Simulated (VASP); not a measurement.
# Cr (P6_3/mmc) in VASP: single point with PBE+D3(BJ)

Aim: the single point of Cr with PBE+D3(BJ).

All numbers are computed with VASP 6.6.1; they aren't measurements. Logs are shortened: lines on timing, memory, paths and dates and some standing lists are left out, and cuts for length are marked.

## 1. The cell of the first run

The structure is hexagonal, space group P6_3/mmc (No. 194). Conventional cell: a = 3.279 Å, b = 3.279 Å, c = 10.727 Å, α = 90.00°, β = 90.00°, γ = 120.00°. Cr (site symmetry -3m) has 12 Cr at 3.28 Å within 4.3 Å. Within 4.3 Å of Cr (site symmetry -6m2) lie 12 Cr at 3.28 Å.

This isn't the form of Cr at room conditions, which is bcc.

## 2. Single point, PBE+D3(BJ), collinear spin, ferromagnetic start

The input, INCAR:

```
ALGO = Normal
EDIFF = 1E-6
ENCUT = 520
GGA = PE
ISIF = 2
ISMEAR = 0
ISPIN = 2
IVDW = 12
LASPH = True
LCHARG = False
LMAXMIX = 4
LORBIT = 11
LREAL = False
LWAVE = False
MAGMOM = 3 3 3 3
NBANDS = 36
NELM = 150
PREC = Accurate
SIGMA = 0.1
```

The input, KPOINTS:

```
k-points
0
Gamma
  6 6 2
```

The input, POSCAR:

```
Cr
1.0
    3.2788917273      0.0000000000      0.0000000000
   -1.6394458636      2.8396035321      0.0000000000
    0.0000000000      0.0000000000     10.7271190625
Cr
4
Direct
    0.0000000000      0.0000000000      0.0000000000
    0.3333333333      0.6666666667      0.2500000000
    0.0000000000      0.0000000000      0.5000000000
    0.6666666667      0.3333333333      0.7500000000
```

Potentials or basis: VASP PAW PBE potentials, release 64 (Cr_pv).

Launch:

```sh
> cat potpaw_PBE.64/Cr_pv/POTCAR > POTCAR
> mpirun -np 1 vasp_std > vasp.out
```

OUTCAR:

```text
EDIFF = 1E-6
   ENCUT = 520
   GGA = PE
   ISIF = 2
   ISMEAR = 0
   ISPIN = 2
   IVDW = 12
   LASPH = True
   LORBIT = 11
   LREAL = False
   NELM = 150
   PREC = Accurate
 IVDW          = 12

 ion  position               nearest neighbor table
   1  0.000  0.000  0.000-
   2  0.333  0.667  0.250-
   3  0.000  0.000  0.500-
   4  0.667  0.333  0.750-

  LATTYP: Found a hexagonal cell.
 ALAT       =     3.2788917273
 C/A-ratio  =     3.2715685526

  Lattice vectors:

 A1 = (   3.2788917273,   0.0000000000,   0.0000000000)
 A2 = (  -1.6394458636,   2.8396035321,   0.0000000000)
 A3 = (   0.0000000000,   0.0000000000,  10.7271190625)

Analysis of symmetry for initial positions (statically):
=====================================================================
 Subroutine PRICEL returns:
 Original cell was already a primitive cell.

 Routine SETGRP: Setting up the symmetry group for a
 hexagonal supercell.

 Subroutine GETGRP returns: Found 24 space group operations
 (whereof 12 operations were pure point group operations)
 out of a pool of 24 trial point group operations.

The static configuration has the point symmetry D_3d.
 The point group associated with its full space group is D_6h.

Analysis of symmetry for dynamics (positions and initial velocities):
=====================================================================
 Subroutine PRICEL returns:
 Original cell was already a primitive cell.

 Routine SETGRP: Setting up the symmetry group for a
 hexagonal supercell.

 Subroutine GETGRP returns: Found 24 space group operations
 (whereof 12 operations were pure point group operations)
 out of a pool of 24 trial point group operations.

The dynamic configuration has the point symmetry D_3d.
 The point group associated with its full space group is D_6h.

Analysis of structural, dynamic, and magnetic symmetry:
=====================================================================
 Subroutine PRICEL returns:
 Original cell was already a primitive cell.

 Routine SETGRP: Setting up the symmetry group for a
 hexagonal supercell.

 Subroutine GETGRP returns: Found 24 space group operations
 (whereof 12 operations were pure point group operations)
 out of a pool of 24 trial point group operations.

The overall configuration has the point symmetry D_3d.
 The point group associated with its full space group is D_6h.

 Subroutine INISYM returns: Found 24 space group operations
 (whereof 12 operations are pure point group operations),
 and found     1 'primitive' translations

----------------------------------------------------------------------------------------

                                     Primitive cell

  volume of cell :      99.8776

  direct lattice vectors                    reciprocal lattice vectors
     3.278891727  0.000000000  0.000000000     0.304981098  0.176080919  0.000000000
    -1.639445864  2.839603532  0.000000000     0.000000000  0.352161838  0.000000000
     0.000000000  0.000000000 10.727119062     0.000000000  0.000000000  0.093221674

  length of vectors
     3.278891727  3.278891727 10.727119062     0.352161838  0.352161838  0.093221674

  position of ions in fractional coordinates (direct lattice)
     0.000000000  0.000000000  0.000000000
     0.333333333  0.666666667  0.250000000
     0.000000000  0.000000000  0.500000000
     0.666666667  0.333333333  0.750000000

  ion indices of the primitive-cell ions
   primitive index   ion index
                 1           1
                 2           2
                 3           3
                 4           4

----------------------------------------------------------------------------------------

 KPOINTS: k-points

Automatic generation of k-mesh.
 Grid dimensions read from file:
 generate k-points for:    6    6    2

 Generating k-lattice:

  Cartesian coordinates                     Fractional coordinates (reciprocal lattice)
     0.050830183  0.029346820  0.000000000     0.166666667  0.000000000  0.000000000
     0.000000000  0.058693640  0.000000000     0.000000000  0.166666667  0.000000000
     0.000000000  0.000000000  0.046610837     0.000000000  0.000000000  0.500000000

  Length of vectors
     0.058693640  0.058693640  0.046610837

  Shift w.r.t. Gamma in fractional coordinates (k-lattice)
     0.000000000  0.000000000  0.000000000

 Subroutine IBZKPT returns following result:
 ===========================================

 Found     14 irreducible k-points:

 Following reciprocal coordinates:
            Coordinates               Weight
  0.000000  0.000000  0.000000      1.000000
  0.166667  0.000000  0.000000      6.000000
  0.333333  0.000000  0.000000      6.000000
  0.500000  0.000000  0.000000      3.000000
  0.166667  0.166667  0.000000      6.000000
  0.333333  0.166667  0.000000     12.000000
  0.333333  0.333333  0.000000      2.000000
  0.000000  0.000000  0.500000      1.000000
  0.166667  0.000000  0.500000      6.000000
  0.333333  0.000000  0.500000      6.000000
  0.500000  0.000000  0.500000      3.000000
  0.166667  0.166667  0.500000      6.000000
  0.333333  0.166667  0.500000     12.000000
  0.333333  0.333333  0.500000      2.000000
   k-points           NKPTS =     14   k-points in BZ     NKDIM =     14   number of bands    NBANDS=     36
   number of dos      NEDOS =    301   number of ions     NIONS =      4
   total plane-waves  NPLWV =  46080
   dimension x,y,z NGX =    24 NGY =   24 NGZ =   80
   dimension x,y,z NGXF=    48 NGYF=   48 NGZF=  160
   ions per type =               4
   NGX,Y,Z   is equivalent  to a cutoff of  12.17, 12.17, 12.40 a.u.
   NGXF,Y,Z  is equivalent  to a cutoff of  24.34, 24.34, 24.80 a.u.
 SYSTEM =  unknown system
   PREC   = accura    normal or accurate (medium, high low for compatibility)
   ISTART =      0    job   : 0-new  1-cont  2-samecut
   ICHARG =      2    charge: 1-file 2-atom 10-const
   ISPIN  =      2    spin polarized calculation?
   LNONCOLLINEAR =      F non collinear calculations
   LSORBIT =      F    spin-orbit coupling
   LASPH  =      T    aspherical Exc in radial PAW
   ENCUT  =  520.0 eV  38.22 Ry    6.18 a.u.   6.10  6.10 19.95*2*pi/ulx,y,z
   NELM   =    150;   NELMIN=  2; NELMDL= -5     # of ELM steps
   EDIFF  = 0.1E-05   stopping-criterion for ELM
   LREAL  =      F    real-space projection
   EDIFFG = 0.1E-04   stopping-criterion for IOM
   NSW    =      0    number of steps for IOM
   IBRION =     -1    ionic relax: 0-MD 1-quasi-New 2-CG
   NFREE  =      0    steps in history (QN), initial steepest desc. (CG)
   ISIF   =      2    stress and relaxation
   ISYM   =      2    0-nonsym 1-usesym 2-fastsym
   POTIM  = 0.5000    time-step for ionic-motion
   TEBEG  =    0.0;   TEEND  =   0.0 temperature during run
   PSTRESS=    0.0 pullay stress
   NELECT =      48.0000    total number of electrons
   NUPDOWN=      -1.0000    fix difference up-down
   EMIN   =  10.00;   EMAX   =-10.00  energy-range for DOS
   EFERMI =   0.00;   METHOD = LEGACY
   ISMEAR =     0;   SIGMA  =   0.10  broadening in eV -4-tet -1-fermi 0-gaus
   EFERMI_NEDOS =   21; number of points for ismear=-14 and -15
   IALGO  =     38    algorithm
   IMIX   =      4    mixing-type and parameters
     AMIX     =   0.40;   BMIX     =  1.00
     AMIX_MAG =   1.60;   BMIX_MAG =  1.00
  volume/ion in A,a.u.               =      24.97       168.50
  Fermi-wavevector in a.u.,A,eV,Ry     =   1.282328  2.423249 22.372962  1.644366
  Thomas-Fermi vector in A             =   2.414646
   LORBIT       =     11    0 simple, 1 ext, 2 COOP (PROOUT), +10 PAW based schemes
   GGA     = PE    functional components
   LHFCALC =     F    Hartree Fock is set to
   AEXX    =    0.0000 exact exchange contribution
   IVDW    =    12    specifies the selected vdW correction
   LEPSILON=     F    determine dielectric tensor
   LRPA    =     F    only Hartree local field effects (RPA)
 spin polarized calculation
 Gauss-broadening in eV      SIGMA  =   0.10
  energy-cutoff  :      520.00
  volume of cell :       99.88
 maximum number of plane-waves:      2718
   NGX = 13   NGY = 13   NGZ = 39

 number of electron      47.9999970 magnetization      17.7796691

 Free energy of the ion-electron system (eV)
  ---------------------------------------------------
  ext. energy  EPLUGINS =         0.00000000
  ---------------------------------------------------
  free energy    TOTEN  =       -30.31277678 eV

  energy without entropy =      -30.27583370  energy(sigma->0) =      -30.29430524

 E-fermi :   3.7132     XC(G=0):  -9.5473

 val. band max:        3.7121052667   @ k =   0.5000   0.0000   0.0000
 cond. band min:       3.7358510299   @ k =   0.3333   0.0000   0.0000
 fundamental gap:      0.0237457632
 Fermi energy:         3.7132042031

 spin component 1

 k-point     1 :       0.0000    0.0000    0.0000
  band No.  band energies     occupation
      1     -40.1185      1.00000
      2     -40.0948      1.00000
      3     -40.0800      1.00000
      4     -40.0719      1.00000
      5     -40.0719      1.00000
      6     -40.0687      1.00000
[... 28 lines left out ...]
     35       3.5791      0.97101
     36       3.5791      0.97101

 k-point     2 :       0.1667    0.0000    0.0000
  band No.  band energies     occupation
      1     -40.1137      1.00000
      2     -40.0967      1.00000
      3     -40.0880      1.00000
      4     -40.0829      1.00000
      5     -40.0756      1.00000
      6     -40.0748      1.00000
[... 28 lines left out ...]
     35       3.6036      0.93950
     36       4.8470      0.00000
[... 427 lines left out ...]
     35       5.8042      0.00000
     36       5.8042      0.00000

 k-point    14 :       0.3333    0.3333    0.5000
  band No.  band energies     occupation
      1     -40.1097      1.00000
      2     -40.1097      1.00000
      3     -40.1061      1.00000
      4     -40.1061      1.00000
      5     -40.0987      1.00000
      6     -40.0987      1.00000
[... 28 lines left out ...]
     35       6.1758      0.00000
     36       6.1758      0.00000
 Fermi energy:         3.7132042031

 spin component 2

 k-point     1 :       0.0000    0.0000    0.0000
  band No.  band energies     occupation
      1     -36.2308      1.00000
      2     -36.2028      1.00000
      3     -36.1858      1.00000
      4     -36.1746      1.00000
      5     -36.1746      1.00000
      6     -36.1706      1.00000
[... 28 lines left out ...]
     35       7.2771      0.00000
     36       7.2771      0.00000

 k-point     2 :       0.1667    0.0000    0.0000
  band No.  band energies     occupation
      1     -36.2251      1.00000
      2     -36.2054      1.00000
      3     -36.1929      1.00000
      4     -36.1874      1.00000
      5     -36.1800      1.00000
      6     -36.1789      1.00000
[... 28 lines left out ...]
     35       7.3121      0.00000
     36       7.8370      0.00000
[... 427 lines left out ...]
     35       8.3802      0.00000
     36       8.3802      0.00000

 k-point    14 :       0.3333    0.3333    0.5000
  band No.  band energies     occupation
      1     -36.2207      1.00000
      2     -36.2207      1.00000
      3     -36.2123      1.00000
      4     -36.2123      1.00000
      5     -36.2092      1.00000
      6     -36.2092      1.00000
[... 28 lines left out ...]
     35       8.7126      0.00000
     36       8.7126      0.00000

------------------------ aborting loop because EDIFF is reached ----------------------------------------

 Edisp (eV)   -1.67239

 E8    (eV) :    -0.7410

  FORCE on cell =-STRESS in cart. coord.  units (eV):
  Direction    XX          YY          ZZ          XY          YZ          ZX
  --------------------------------------------------------------------------------------
  -------------------------------------------------------------------------------------
  Total      -7.90115    -7.90115    -7.56895    -0.00000     0.00000    -0.00000
  in kB    -126.74558  -126.74558  -121.41661    -0.00000     0.00000    -0.00000
  external pressure =     -124.97 kB  Pullay stress =        0.00 kB

 VOLUME and BASIS-vectors are now :
 -----------------------------------------------------------------------------
  energy-cutoff  :      520.00
  volume of cell :       99.88
      direct lattice vectors                 reciprocal lattice vectors
     3.278891727  0.000000000  0.000000000     0.304981098  0.176080919  0.000000000
    -1.639445864  2.839603532  0.000000000     0.000000000  0.352161838  0.000000000
     0.000000000  0.000000000 10.727119062     0.000000000  0.000000000  0.093221674

 POSITION                                       TOTAL-FORCE (eV/Angst)
 -----------------------------------------------------------------------------------
      0.00000      0.00000      0.00000        -0.000000      0.000000      0.000000
     -0.00000      1.89307      2.68178         0.000000      0.000000     -0.000000
      0.00000      0.00000      5.36356        -0.000000      0.000000      0.000000
      1.63945      0.94653      8.04534         0.000000      0.000000      0.000000
 -----------------------------------------------------------------------------------
    total drift:                               -0.000000      0.000000     -0.000000

  FREE ENERGIE OF THE ION-ELECTRON SYSTEM (eV)
  ---------------------------------------------------
  free  energy   TOTEN  =       -31.9851643917 eV

  energy  without entropy=      -31.9482213082  energy(sigma->0) =      -31.96669285

 total charge

# of ion       s       p       d       tot
------------------------------------------
    1        0.252   6.091   4.037  10.380
    2        0.252   6.093   4.033  10.378
    3        0.252   6.091   4.037  10.380
    4        0.252   6.093   4.033  10.378
--------------------------------------------------
tot          1.008  24.370  16.139  41.517

 magnetization (x)

# of ion       s       p       d       tot
------------------------------------------
    1        0.015   0.045   3.834   3.894
    2        0.016   0.046   3.836   3.898
    3        0.015   0.045   3.834   3.894
    4        0.016   0.046   3.836   3.898
--------------------------------------------------
tot          0.061   0.182  15.341  15.584
```

Wall time 47 s (1 thread of Intel Xeon 6975P-C (Granite Rapids), shared host); peak memory 0.28 GiB.

What came out:

```yaml
Free_energy: -31.9852 eV
Pressure: -12.5 GPa
Net_moment: 17.78 μB per cell
Site_moments: Cr +3.89, +3.90 (each value once) μB
Valence_electrons_inside_the_program's_atomic_spheres: Cr 10.38
Dispersion_energy_per_atom: -0.418 eV
```

Levels at points of the mesh, in eV from the Fermi level:
Spin up:
```csv
k point,band 31,band 32,band 33,band 34,band 35,band 36
"(0.00, 0.00, 0.00)",-0.48,-0.48,-0.35,-0.35,-0.13,-0.13
"(0.50, 0.00, 0.00)",-0.02,-0.02,0.00,0.25,1.04,1.23
"(0.00, 0.00, 0.50)",-0.57,-0.57,-0.22,-0.22,-0.22,-0.22
"(0.50, 0.00, 0.50)",-0.03,-0.03,0.53,0.53,1.10,1.10
```
Spin down:
```
           k point  band 12  band 13  band 14  band 15  band 16  band 17  band 18  band 19  band 20  band 21
(0.00, 0.00, 0.00)   -39.87    -4.66    -3.31    -3.30    -0.66     0.50     1.66     1.69     2.22     2.22
(0.50, 0.00, 0.00)   -39.88    -0.69    -0.42    -0.30    -0.18     0.54     0.78     0.81     0.83     1.74
(0.00, 0.00, 0.50)   -39.88    -4.31    -4.31    -1.82    -1.82     1.11     1.11     2.08     2.08     2.26
(0.50, 0.00, 0.50)   -39.89    -0.57    -0.57    -0.23    -0.23     0.62     0.62     0.85     0.85     1.80
```

Caveat: the k points lie up to 0.37 Å⁻¹ apart; the highest band is partly filled, so the run has too few bands.
